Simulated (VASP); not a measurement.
Here is a VASP 6.6.1 calculation.

The input INCAR:

```
  PREC = Accurate
  ENCUT = 600
  EDIFF = 1E-6
  ISMEAR = 0
  SIGMA = 0.01
  LREAL = F
  LASPH = T
  NELM = 120
  ALGO = Normal
  ISIF = 2
  LWAVE = F
  LCHARG = T
  LELF = T
  LVHAR = T
  NBANDS = 15
  GGA_COMPAT = F
```

File KPOINTS:

```
regular mesh
0
Gamma
  9 9 9
```

Contents of POSCAR:

```
CaO
1.0
   -0.0196140081      2.3399511643      2.3399511643
    2.3399511643     -0.0196140081      2.3399511643
    2.3399511643      2.3399511643     -0.0196140081
Ca O
1 1
Direct
    0.0000000000      0.0000000000      0.0000000000
    0.5000000000      0.5000000000      0.5000000000
```

Potentials or basis: VASP PAW LDA potentials, release 64 (Ca_sv, O).

Run with:

```sh
$ cat potpaw_LDA.64/Ca_sv/POTCAR potpaw_LDA.64/O/POTCAR > POTCAR
$ mpirun -np 1 vasp_std > vasp.out
```

(1) What does it give for the band gap on the k mesh?

(2) Predict the pressure.

Results:

(1) 3.45 eV (least direct gap 3.82 eV).

(2) 1.6 GPa.

Cost: the LDA single point behind this (2 atoms in its input) took 30 s (wall time) on one MPI rank of Intel Xeon 8259CL. The host was shared with other jobs.
